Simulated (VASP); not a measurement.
Cu, 1 atom in the cell. The cell holds a sublattice, 1 atom: a = 3.981 Å, b = 3.981 Å, c = 4.959 Å, α = 113.67°, β = 113.67°, γ = 90.00°. 

| Property | Result |
| --- | --- |
| Program | VASP 6.6.1 |
| Task | single point |
| Functional | PBE |
| Potentials or basis | VASP PAW PBE potentials, release 64 (Cu) |
| Cutoff | 520 eV |
| k mesh | 10 × 10 × 10 |
| Occupations | gaussian, width 0.1 eV |
| Spin | collinear spin |
| Starting moments | [1.0] μB |
| Dipole correction | no |
| Further INCAR settings | ALGO = Normal; EDIFF = 1e-06; NBANDS = 16 |

Potentials or basis: VASP PAW PBE potentials, release 64 (Cu).

The run is started by

```bash
$ cat potpaw_PBE.64/Cu/POTCAR > POTCAR
$ mpirun -np 1 vasp_std > vasp.out
```

Hardware: 1 thread of AMD EPYC 7R13 Processor (Zen 3) (shared host).

Question: Estimate the wall time of this run.

Answer: Run time: 2.3 min on 1 thread of AMD EPYC 7R13 Processor (Zen 3), with other jobs on the host, peak memory 0.28 GiB. Counts: scf iterations 14, k points 102.
